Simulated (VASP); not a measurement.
# Al16O in VASP: notebook

Al16O is run at these levels: PBE; tasks: single point.

Program: VASP 6.6.1. These are calculated values, not measurements. Logs are shortened: lines on timing, memory, paths and dates and some standing lists are left out, and cuts for length are marked.

## 1. The cell of the first run

The cell holds a slab with vacuum, 17 atoms: a = 5.714 Å, b = 8.080 Å, c = 19.743 Å, α = 90.00°, β = 90.00°, γ = 90.00°.

## 2. Single point, PBE

INCAR reads:

```
PREC = Accurate ; ENCUT = 520
EDIFF = 1E-6 ; ISMEAR = 0
SIGMA = 0.1 ; LREAL = Auto
LASPH = T ; NELM = 100
ALGO = Normal ; ISIF = 2
LWAVE = F ; LCHARG = F
LDIPOL = T ; IDIPOL = 3
DIPOL = 0.5 0.5 0.318 ; GGA = PE
NBANDS = 41
```

KPOINTS reads:

```
Automatic mesh
0
Gamma
  5 4 1
```

POSCAR reads:

```
Al16O
1.0
    5.7135165838      0.0000000000      0.0000000000
    0.0000000000      8.0801326417      0.0000000000
    0.0000000000      0.0000000000     19.7432787023
Al O
16 1
Direct
    0.2500000000      0.2500000000      0.2026005944
    0.2500000000      0.7500000000      0.2026005944
    0.7500000000      0.2500000000      0.2026005944
    0.7500000000      0.7500000000      0.2026005944
    0.0000000000      0.0000000000      0.2749482104
    0.0000000000      0.5000000000      0.2749482104
    0.5000000000      0.0000000000      0.2749482104
    0.5000000000      0.5000000000      0.2749482104
    0.2500000000      0.2500000000      0.3495466405
    0.2500000000      0.7500000000      0.3495466405
    0.7500000000      0.2500000000      0.3495466405
    0.7500000000      0.7500000000      0.3495466405
    0.0000000000      0.0000000000      0.4175232912
    0.0000000000      0.5000000000      0.4175232912
    0.5000000000      0.0000000000      0.4175232912
    0.5000000000      0.5000000000      0.4175232912
    0.1666666667      0.2000000000      0.4353456530
```

Potentials or basis: VASP PAW PBE potentials, release 64 (Al, O).

Run with:

```console
$ cat potpaw_PBE.64/Al/POTCAR potpaw_PBE.64/O/POTCAR > POTCAR
$ mpirun -np 1 vasp_std > vasp.out
```

OUTCAR:

```text
PREC = Accurate
   ENCUT = 520
   EDIFF = 1E-6
   ISMEAR = 0
   LREAL = Auto
   LASPH = T
   NELM = 100
   ISIF = 2
   GGA = PE

 ion  position               nearest neighbor table
   1  0.250  0.250  0.203-   3 2.86   3 2.86   6 2.86   7 2.86   8 2.86   5 2.86   9 2.90
   2  0.250  0.750  0.203-   4 2.86   4 2.86   6 2.86   7 2.86   8 2.86   5 2.86  10 2.90
   3  0.750  0.250  0.203-   1 2.86   1 2.86   6 2.86   7 2.86   8 2.86   5 2.86  11 2.90
   4  0.750  0.750  0.203-   2 2.86   2 2.86   6 2.86   7 2.86   8 2.86   5 2.86  12 2.90
   5  0.000  0.000  0.275-  13 2.81   7 2.86   7 2.86   4 2.86   1 2.86   2 2.86   3 2.86  11 2.88
                            12 2.88   9 2.88  10 2.88
   6  0.000  0.500  0.275-  14 2.81   8 2.86   8 2.86   4 2.86   1 2.86   2 2.86   3 2.86  11 2.88
                            12 2.88   9 2.88  10 2.88
   7  0.500  0.000  0.275-  15 2.81   5 2.86   5 2.86   4 2.86   1 2.86   2 2.86   3 2.86  11 2.88
                            12 2.88   9 2.88  10 2.88
   8  0.500  0.500  0.275-  16 2.81   6 2.86   6 2.86   4 2.86   1 2.86   2 2.86   3 2.86  11 2.88
                            12 2.88   9 2.88  10 2.88
   9  0.250  0.250  0.350-  17 1.81  14 2.81  15 2.81  16 2.81  13 2.81  11 2.86  11 2.86   8 2.88
                             5 2.88   6 2.88   7 2.88   1 2.90
  10  0.250  0.750  0.350-  13 2.81  14 2.81  15 2.81  16 2.81  12 2.86  12 2.86   7 2.88   8 2.88
                             5 2.88   6 2.88   2 2.90
  11  0.750  0.250  0.350-  13 2.81  14 2.81  15 2.81  16 2.81   9 2.86   9 2.86   7 2.88   8 2.88
                             5 2.88   6 2.88   3 2.90
  12  0.750  0.750  0.350-  13 2.81  14 2.81  15 2.81  16 2.81  10 2.86  10 2.86   7 2.88   8 2.88
                             5 2.88   6 2.88   4 2.90
  13  0.000  0.000  0.418-  17 1.91  10 2.81  11 2.81  12 2.81   9 2.81   5 2.81  15 2.86  15 2.86

  14  0.000  0.500  0.418-  17 2.63  10 2.81  11 2.81  12 2.81   9 2.81   6 2.81  16 2.86  16 2.86

  15  0.500  0.000  0.418-  17 2.52  10 2.81  11 2.81  12 2.81   9 2.81   7 2.81  13 2.86  13 2.86

  16  0.500  0.500  0.418-   9 2.81  10 2.81  11 2.81  12 2.81   8 2.81  14 2.86  14 2.86
  17  0.167  0.200  0.435-   9 1.81  13 1.91  15 2.52  14 2.63

  LATTYP: Found a simple orthorhombic cell.
 ALAT       =     5.7135165838
 B/A-ratio  =     1.4142135624
 C/A-ratio  =     3.4555388810

  Lattice vectors:

 A1 = (   5.7135165838,   0.0000000000,   0.0000000000)
 A2 = (   0.0000000000,   8.0801326417,   0.0000000000)
 A3 = (   0.0000000000,   0.0000000000,  19.7432787023)

Analysis of symmetry for initial positions (statically):
=====================================================================
 Subroutine PRICEL returns:
 Original cell was already a primitive cell.

 Routine SETGRP: Setting up the symmetry group for a
 simple orthorhombic supercell.

 Subroutine GETGRP returns: Found  1 space group operations
 (whereof  1 operations were pure point group operations)
 out of a pool of  8 trial point group operations.

The static configuration has the point symmetry C_1 .

Analysis of symmetry for dynamics (positions and initial velocities):
=====================================================================
 Subroutine PRICEL returns:
 Original cell was already a primitive cell.

 Routine SETGRP: Setting up the symmetry group for a
 simple orthorhombic supercell.

 Subroutine GETGRP returns: Found  1 space group operations
 (whereof  1 operations were pure point group operations)
 out of a pool of  8 trial point group operations.

The dynamic configuration has the point symmetry C_1 .

 Subroutine INISYM returns: Found  1 space group operations
 (whereof  1 operations are pure point group operations),
 and found     1 'primitive' translations

----------------------------------------------------------------------------------------

                                     Primitive cell

  volume of cell :     911.4676

  direct lattice vectors                    reciprocal lattice vectors
     5.713516584  0.000000000  0.000000000     0.175023558  0.000000000  0.000000000
     0.000000000  8.080132642  0.000000000     0.000000000  0.123760345  0.000000000
     0.000000000  0.000000000 19.743278702     0.000000000  0.000000000  0.050650149

  length of vectors
     5.713516584  8.080132642 19.743278702     0.175023558  0.123760345  0.050650149

  position of ions in fractional coordinates (direct lattice)
     0.250000000  0.250000000  0.202600594
     0.250000000  0.750000000  0.202600594
[... 51 lines left out ...]
  Length of vectors
     0.035004712  0.030940086  0.050650149

  Shift w.r.t. Gamma in fractional coordinates (k-lattice)
     0.000000000  0.000000000  0.000000000

 Subroutine IBZKPT returns following result:
 ===========================================

 Found     11 irreducible k-points:

 Following reciprocal coordinates:
            Coordinates               Weight
  0.000000  0.000000  0.000000      1.000000
  0.200000  0.000000  0.000000      2.000000
  0.400000  0.000000  0.000000      2.000000
  0.000000  0.250000  0.000000      2.000000
  0.200000  0.250000  0.000000      2.000000
  0.200000 -0.250000  0.000000      2.000000
  0.400000  0.250000  0.000000      2.000000
  0.400000 -0.250000  0.000000      2.000000
  0.000000  0.500000  0.000000      1.000000
  0.200000  0.500000  0.000000      2.000000
  0.400000  0.500000  0.000000      2.000000
   k-points           NKPTS =     11   k-points in BZ     NKDIM =     11   number of bands    NBANDS=     41
   number of dos      NEDOS =    301   number of ions     NIONS =     17
   total plane-waves  NPLWV = 378000
   dimension x,y,z NGX =    42 NGY =   60 NGZ =  150
   dimension x,y,z NGXF=    84 NGYF=  120 NGZF=  300
   ions per type =              16   1
   NGX,Y,Z   is equivalent  to a cutoff of  12.22, 12.34, 12.63 a.u.
   NGXF,Y,Z  is equivalent  to a cutoff of  24.44, 24.69, 25.26 a.u.
 SYSTEM =  unknown system
   PREC   = accura    normal or accurate (medium, high low for compatibility)
   ISTART =      0    job   : 0-new  1-cont  2-samecut
   ICHARG =      2    charge: 1-file 2-atom 10-const
   ISPIN  =      1    spin polarized calculation?
   LNONCOLLINEAR =      F non collinear calculations
   LSORBIT =      F    spin-orbit coupling
   LASPH  =      T    aspherical Exc in radial PAW
   ENCUT  =  520.0 eV  38.22 Ry    6.18 a.u.  10.62 15.02 36.71*2*pi/ulx,y,z
   NELM   =    100;   NELMIN=  2; NELMDL= -5     # of ELM steps
   EDIFF  = 0.1E-05   stopping-criterion for ELM
   LREAL  =      T    real-space projection
   EDIFFG = 0.1E-04   stopping-criterion for IOM
   NSW    =      0    number of steps for IOM
   IBRION =     -1    ionic relax: 0-MD 1-quasi-New 2-CG
   NFREE  =      0    steps in history (QN), initial steepest desc. (CG)
   ISIF   =      2    stress and relaxation
   ISYM   =      2    0-nonsym 1-usesym 2-fastsym
   POTIM  = 0.5000    time-step for ionic-motion
   TEBEG  =    0.0;   TEEND  =   0.0 temperature during run
   PSTRESS=    0.0 pullay stress
   NELECT =      54.0000    total number of electrons
   NUPDOWN=      -1.0000    fix difference up-down
   EMIN   =  10.00;   EMAX   =-10.00  energy-range for DOS
   EFERMI =   0.00;   METHOD = LEGACY
   ISMEAR =     0;   SIGMA  =   0.10  broadening in eV -4-tet -1-fermi 0-gaus
   EFERMI_NEDOS =   21; number of points for ismear=-14 and -15
   IALGO  =     38    algorithm
   IMIX   =      4    mixing-type and parameters
     AMIX     =   0.40;   BMIX     =  1.00
     AMIX_MAG =   1.60;   BMIX_MAG =  1.00
  volume/ion in A,a.u.               =      53.62       361.82
  Fermi-wavevector in a.u.,A,eV,Ry     =   0.638203  1.206029  5.541699  0.407303
  Thomas-Fermi vector in A             =   1.703466
   LORBIT       =      0    0 simple, 1 ext, 2 COOP (PROOUT), +10 PAW based schemes
   GGA     = PE    functional components
   LHFCALC =     F    Hartree Fock is set to
   AEXX    =    0.0000 exact exchange contribution
   IVDW    =     0    specifies the selected vdW correction
   LEPSILON=     F    determine dielectric tensor
   LRPA    =     F    only Hartree local field effects (RPA)
 non-spin polarized calculation
 Gauss-broadening in eV      SIGMA  =   0.10
  energy-cutoff  :      520.00
  volume of cell :      911.47
 maximum number of plane-waves:     24626
   NGX = 21   NGY = 31   NGZ = 73

 dipolmoment           0.000000      0.000000     -0.138370 electrons x Angstroem

 number of electron      53.9999994 magnetization

 dipolmoment           0.000000      0.000000      0.011812 electrons x Angstroem

 Free energy of the ion-electron system (eV)
  ---------------------------------------------------
  ext. energy  EPLUGINS =         0.00000000
  ---------------------------------------------------
  free energy    TOTEN  =       -62.49068330 eV

  energy without entropy =      -62.45732825  energy(sigma->0) =      -62.47400577

 E-fermi :  -0.5849     XC(G=0):  -4.0517

 val. band max:       -0.6324359780   @ k =   0.4000   0.0000   0.0000
 cond. band min:      -0.5617891583   @ k =   0.4000   0.5000   0.0000
 fundamental gap:      0.0706468197
 Fermi energy:        -0.5848935716

 k-point     1 :       0.0000    0.0000    0.0000
  band No.  band energies     occupation
      1     -19.6370      2.00000
      2     -10.6342      2.00000
      3      -8.7157      2.00000
      4      -8.4561      2.00000
      5      -8.0915      2.00000
      6      -6.8995      2.00000
[... 451 lines left out ...]
     38       2.3055      0.00000
     39       2.4077      0.00000
 [bands above 39 left out]

------------------------ aborting loop because EDIFF is reached ----------------------------------------

 vacuum level on the upper side and lower side of the slab       (xc-potential included)        -0.050        -0.118

  FORCE on cell =-STRESS in cart. coord.  units (eV):
  Direction    XX          YY          ZZ          XY          YZ          ZX
  --------------------------------------------------------------------------------------
  -------------------------------------------------------------------------------------
  Total      -12.2025467     -4.1143565     -1.2604996     -0.6927085     -0.6249895      0.5757138
  in kB      -21.4496298     -7.2322135     -2.2157054     -1.2176426     -1.0986062      1.0119894
  external PRESSURE =     -10.2991829 kB  Pullay stress =       0.0000000 kB

 VOLUME and BASIS-vectors are now :
 -----------------------------------------------------------------------------
  energy-cutoff  :      520.00
  volume of cell :      911.47
      direct lattice vectors                 reciprocal lattice vectors
     5.713516584  0.000000000  0.000000000     0.175023558  0.000000000  0.000000000
     0.000000000  8.080132642  0.000000000     0.000000000  0.123760345  0.000000000
     0.000000000  0.000000000 19.743278702     0.000000000  0.000000000  0.050650149

 POSITION                                       TOTAL-FORCE (eV/Angst)
 -----------------------------------------------------------------------------------
      1.42838      2.02003      4.00000         0.081172     -0.068317      0.256044
      1.42838      6.06010      4.00000         0.048807     -0.017421      0.264041
      4.28514      2.02003      4.00000        -0.097055      0.024528      0.139115
      4.28514      6.06010      4.00000         0.008079     -0.059439      0.200192
      0.00000      0.00000      5.42838        -0.066052      0.064839     -0.100396
      0.00000      4.04007      5.42838        -0.052741     -0.063331     -0.080813
[... 9 lines left out ...]
      2.85676      4.04007      8.24328         0.263252      0.279340     -0.041838
      0.95225      1.61603      8.59515        -0.162717     -1.138241      0.032303
 -----------------------------------------------------------------------------------
    total drift:                                0.000194     -0.000243     -0.001030

  FREE ENERGIE OF THE ION-ELECTRON SYSTEM (eV)
  ---------------------------------------------------
  free  energy   TOTEN  =       -62.4906832956 eV

  energy  without entropy=      -62.4573282501  energy(sigma->0) =      -62.47400577

 vacuum level on the upper side and lower side of the slab         3.667         3.578
```

Wall time 8.3 min (1 thread of Intel Xeon 6975P-C (Granite Rapids), shared host); peak memory 0.83 GiB.

What came out:

* Free energy: -62.4907 eV
* Largest force: 1.150 eV/Å
* Band gap on the k mesh: zero (bands 27 and 28 overlap by 0.50 eV)

Forces on the atoms (eV/Å):
```
Al   0.081 -0.068  0.256
Al   0.049 -0.017  0.264
Al  -0.097  0.025  0.139
Al   0.008 -0.059  0.200
Al  -0.066  0.065 -0.100
Al  -0.053 -0.063 -0.081
Al  -0.073  0.030 -0.051
Al   0.063 -0.006 -0.180
Al   0.190  0.177 -0.474
Al  -0.005  0.274  0.177
Al  -0.479  0.074 -0.469
Al  -0.036 -0.031 -0.134
Al  -0.011  0.495  0.255
Al  -0.035  0.032  0.089
Al   0.364 -0.067  0.118
Al   0.263  0.279 -0.042
O   -0.163 -1.138  0.032
```

## 3. Single point, PBE

INCAR reads:

```
  ALGO = Normal
  DIPOL = 0.5 0.5 0.322
  EDIFF = 1E-7
  ENCUT = 520
  GGA = PE
  IDIPOL = 3
  ISIF = 2
  ISMEAR = 0
  LASPH = True
  LCHARG = False
  LDIPOL = True
  LREAL = Auto
  LWAVE = False
  NBANDS = 41
  NELM = 100
  PREC = Accurate
  SIGMA = 0.1
```

KPOINTS reads:

```
k-points
0
Gamma
  5 4 1
```

Changes to POSCAR since step 2:

```diff
@@ -24,2 +24,2 @@
     0.5000000000      0.5000000000      0.4175232912
-    0.1666666667      0.2000000000      0.4353456530
+    0.0833333333      0.1000000000      0.4872230178
```

Potentials or basis: VASP PAW PBE potentials, release 64 (Al, O).

Run with:

```console
$ cat potpaw_PBE.64/Al/POTCAR potpaw_PBE.64/O/POTCAR > POTCAR
$ mpirun -np 1 vasp_std > vasp.out
```

Wall time 13 min (1 thread of Intel Xeon 6975P-C (Granite Rapids), shared host); peak memory 0.84 GiB.

Results (log left out):

```yaml
Free_energy: -61.3366 eV
Largest_force: 1.007 eV/Å
Band_gap_on_the_k_mesh: zero (bands 27 and 28 overlap by 0.66 eV)
```

Forces on the atoms (eV/Å):
```
Al   0.019  0.023  0.175
Al  -0.017 -0.058  0.198
Al  -0.010  0.014  0.237
Al   0.040 -0.063  0.269
Al  -0.070  0.110 -0.145
Al  -0.005  0.045 -0.240
Al   0.036  0.077 -0.250
Al   0.026  0.015 -0.240
Al  -0.009  0.048 -0.048
Al   0.045  0.082  0.013
Al  -0.102 -0.018 -0.122
Al  -0.018  0.060  0.015
Al  -0.676 -0.488 -0.289
Al   0.033 -0.115  0.112
Al  -0.272  0.125  0.261
Al  -0.014 -0.015  0.006
O    0.994  0.159  0.049
```

Levels at points of the mesh, in eV from the Fermi level:
| k point | band 24 | band 25 | band 26 | band 27 | band 28 | band 29 | band 30 | band 31 |
| --- | --- | --- | --- | --- | --- | --- | --- | --- |
| (0.00, 0.00, 0.00) | -1.17 | -0.87 | -0.61 | -0.49 | -0.45 | 0.23 | 0.33 | 0.58 |
| (0.00, 0.50, 0.00) | -0.89 | -0.83 | -0.81 | -0.70 | -0.45 | 0.28 | 0.38 | 0.79 |

(Continued in part 2 of 2.)

The gap in the log of VASP goes by the Fermi energy; the results here count the filled bands.